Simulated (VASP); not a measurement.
# Sb (Pm-3m) in VASP: further runs, part 2 of 2

VASP 6.6.1. Earlier steps stand in the parts before.

### 3 Electric field gradients, PBE (volume scaled by 1.06)

Input file INCAR:

```
SYSTEM = Sb
ALGO = Normal
EDIFF = 1E-8
ENCUT = 520
GGA = PE
ISIF = 2
ISMEAR = -1
LASPH = .True.
LCHARG = .False.
LEFG = .True.
LREAL = .False.
LWAVE = .False.
NBANDS = 8
NELM = 60
PREC = Accurate
SIGMA = 0.05
```

Input file KPOINTS:

```
k-points
0
Gamma
  13 13 13
  0 0 0
```

Input file POSCAR:

```
Sb
1.0
    3.1680991309      0.0000000000      0.0000000000
    0.0000000000      3.1680991309      0.0000000000
    0.0000000000      0.0000000000      3.1680991309
Sb
1
Direct
    0.0000000000      0.0000000000      0.0000000000
```

Potentials or basis: VASP PAW PBE potentials, release 64 (Sb).

The run is started by

```console
cat potpaw_PBE.64/Sb/POTCAR > POTCAR
mpirun -np 1 vasp_std > vasp.out
```

OUTCAR:

```text
SYSTEM = Sb
   EDIFF = 1E-8
   ENCUT = 520
   GGA = PE
   ISIF = 2
   ISMEAR = -1
   LASPH = .True.
   LREAL = .False.
   NELM = 60
   PREC = Accurate

 ion  position               nearest neighbor table
   1  0.000  0.000  0.000-

  LATTYP: Found a simple cubic cell.
 ALAT       =     3.1680991309

  Lattice vectors:

 A1 = (   3.1680991309,   0.0000000000,   0.0000000000)
 A2 = (   0.0000000000,   3.1680991309,   0.0000000000)
 A3 = (   0.0000000000,   0.0000000000,   3.1680991309)

Analysis of symmetry for initial positions (statically):
=====================================================================
 Subroutine PRICEL returns:
 Original cell was already a primitive cell.

 Routine SETGRP: Setting up the symmetry group for a
 simple cubic supercell.

 Subroutine GETGRP returns: Found 48 space group operations
 (whereof 48 operations were pure point group operations)
 out of a pool of 48 trial point group operations.

The static configuration has the point symmetry O_h .

Analysis of symmetry for dynamics (positions and initial velocities):
=====================================================================
 Subroutine PRICEL returns:
 Original cell was already a primitive cell.

 Routine SETGRP: Setting up the symmetry group for a
 simple cubic supercell.

 Subroutine GETGRP returns: Found 48 space group operations
 (whereof 48 operations were pure point group operations)
 out of a pool of 48 trial point group operations.

The dynamic configuration has the point symmetry O_h .

 Subroutine INISYM returns: Found 48 space group operations
 (whereof 48 operations are pure point group operations),
 and found     1 'primitive' translations

----------------------------------------------------------------------------------------

                                     Primitive cell

  volume of cell :      31.7977

  direct lattice vectors                    reciprocal lattice vectors
     3.168099131  0.000000000  0.000000000     0.315646689  0.000000000  0.000000000
     0.000000000  3.168099131  0.000000000     0.000000000  0.315646689  0.000000000
     0.000000000  0.000000000  3.168099131     0.000000000  0.000000000  0.315646689

  length of vectors
     3.168099131  3.168099131  3.168099131     0.315646689  0.315646689  0.315646689

  position of ions in fractional coordinates (direct lattice)
     0.000000000  0.000000000  0.000000000

  ion indices of the primitive-cell ions
   primitive index   ion index
                 1           1

----------------------------------------------------------------------------------------

 KPOINTS: k-points

Automatic generation of k-mesh.
 Grid dimensions read from file:
 generate k-points for:   13   13   13

 Generating k-lattice:

  Cartesian coordinates                     Fractional coordinates (reciprocal lattice)
[... 59 lines left out ...]
   NELM   =     60;   NELMIN=  2; NELMDL= -5     # of ELM steps
   EDIFF  = 0.1E-07   stopping-criterion for ELM
   LREAL  =      F    real-space projection
   EDIFFG = 0.1E-06   stopping-criterion for IOM
   NSW    =      0    number of steps for IOM
   IBRION =     -1    ionic relax: 0-MD 1-quasi-New 2-CG
   NFREE  =      0    steps in history (QN), initial steepest desc. (CG)
   ISIF   =      2    stress and relaxation
   ISYM   =      2    0-nonsym 1-usesym 2-fastsym
   POTIM  = 0.5000    time-step for ionic-motion
   TEBEG  =    0.0;   TEEND  =   0.0 temperature during run
   PSTRESS=    0.0 pullay stress
   NELECT =       5.0000    total number of electrons
   NUPDOWN=      -1.0000    fix difference up-down
   EMIN   =  10.00;   EMAX   =-10.00  energy-range for DOS
   EFERMI =   0.00;   METHOD = LEGACY
   ISMEAR =    -1;   SIGMA  =   0.05  broadening in eV -4-tet -1-fermi 0-gaus
   EFERMI_NEDOS =   21; number of points for ismear=-14 and -15
   IALGO  =     38    algorithm
   IMIX   =      4    mixing-type and parameters
     AMIX     =   0.40;   BMIX     =  1.00
     AMIX_MAG =   1.60;   BMIX_MAG =  1.00
  volume/ion in A,a.u.               =      31.80       214.58
  Fermi-wavevector in a.u.,A,eV,Ry     =   0.883621  1.669802 10.623241  0.780786
  Thomas-Fermi vector in A             =   2.004412
   LORBIT       =      0    0 simple, 1 ext, 2 COOP (PROOUT), +10 PAW based schemes
   GGA     = PE    functional components
   LHFCALC =     F    Hartree Fock is set to
   AEXX    =    0.0000 exact exchange contribution
   IVDW    =     0    specifies the selected vdW correction
   LEPSILON=     F    determine dielectric tensor
   LRPA    =     F    only Hartree local field effects (RPA)
 non-spin polarized calculation
  energy-cutoff  :      520.00
  volume of cell :       31.80
 maximum number of plane-waves:       876
 NGX is ok and might be reduce to    24
   NGX = 11   NGY = 11   NGZ = 11

 number of electron       5.0000001 magnetization

 Free energy of the ion-electron system (eV)
  ---------------------------------------------------
  ext. energy  EPLUGINS =         0.00000000
  ---------------------------------------------------
  free energy    TOTEN  =        -4.08939919 eV

  energy without entropy =       -4.08631592  energy(sigma->0) =       -4.08785755

 E-fermi :   6.4085     XC(G=0):  -9.3548

 val. band max:        6.3974043772   @ k =   0.3077   0.2308   0.1538
 cond. band min:       6.4233423456   @ k =   0.3846   0.3077   0.3077
 fundamental gap:      0.0259379684
 Fermi energy:         6.4085414091

 k-point     1 :       0.0000    0.0000    0.0000
  band No.  band energies     occupation
      1      -5.5602      2.00000
      2       9.4575      0.00000
      3       9.4575      0.00000
      4       9.4575      0.00000
      5      13.2145      0.00000
      6      13.2145      0.00000
      7      14.2329      0.00000
      8      23.6222      0.00000
[... 243 lines left out ...]
 k-point    24 :       0.3846    0.3077    0.0000
  band No.  band energies     occupation
      1      -2.6102      2.00000
      2       3.1918      2.00000
      3       4.9822      2.00000
      4      11.3108      0.00000
      5      12.0378      0.00000
      6      16.4362      0.00000
      7      19.1248      0.00000
      8      19.5294      0.00000

 [... further k-points ...]
[... 5 lines left out ...]
  --------------------------------------------------------------------------------------
  -------------------------------------------------------------------------------------
  Total       -0.5716448     -0.5716448     -0.5716448      0.0000000     -0.0000000      0.0000000
  in kB      -28.8031885    -28.8031885    -28.8031885      0.0000000     -0.0000000      0.0000000
  external PRESSURE =     -28.8031885 kB  Pullay stress =       0.0000000 kB

 VOLUME and BASIS-vectors are now :
 -----------------------------------------------------------------------------
  energy-cutoff  :      520.00
  volume of cell :       31.80
      direct lattice vectors                 reciprocal lattice vectors
     3.168099131  0.000000000  0.000000000     0.315646689  0.000000000  0.000000000
     0.000000000  3.168099131  0.000000000     0.000000000  0.315646689  0.000000000
     0.000000000  0.000000000  3.168099131     0.000000000  0.000000000  0.315646689

 POSITION                                       TOTAL-FORCE (eV/Angst)
 -----------------------------------------------------------------------------------
      0.00000      0.00000      0.00000         0.000000      0.000000      0.000000
 -----------------------------------------------------------------------------------
    total drift:                               -0.000000      0.000000      0.000000

  FREE ENERGIE OF THE ION-ELECTRON SYSTEM (eV)
  ---------------------------------------------------
  free  energy   TOTEN  =        -4.0893991865 eV

  energy  without entropy=       -4.0863159208  energy(sigma->0) =       -4.08785755

 Electric field gradients (V/A^2)
---------------------------------------------------------------------
 ion       V_xx      V_yy      V_zz      V_xy      V_xz      V_yz
---------------------------------------------------------------------
   1      -0.000    -0.000    -0.000    -0.000     0.000     0.000
---------------------------------------------------------------------

 Electric field gradients after diagonalization (V/A^2)
 (convention: |V_zz| > |V_xx| > |V_yy|)
----------------------------------------------------------------------
 ion       V_xx      V_yy      V_zz     asymmetry (V_yy - V_xx)/ V_zz
----------------------------------------------------------------------
   1      -0.000    -0.000    -0.000      -0.203
----------------------------------------------------------------------

           NMR quadrupolar parameters

 Cq : quadrupolar parameter    Cq=e*Q*V_zz/h
 eta: asymmetry parameters     (V_yy - V_xx)/ V_zz
 Q  : nuclear electric quadrupole moment in mb (millibarn)
----------------------------------------------------------------------
 ion       Cq(MHz)       eta       Q (mb)
----------------------------------------------------------------------
   1      -0.000      -0.203       1.000
----------------------------------------------------------------------
```

It took 4.8 s on 1 thread of Intel Xeon 6975P-C (Granite Rapids), shared host; peak memory 0.14 GiB.

What came out:

- Free energy: -4.0894 eV
- Pressure: -2.9 GPa

Caveat: without QUAD_EFG the Cq values of the log hold for a quadrupole moment of 1 mb, not for the nuclei; spin-orbit coupling is left out, which moves the levels of the heavy elements.
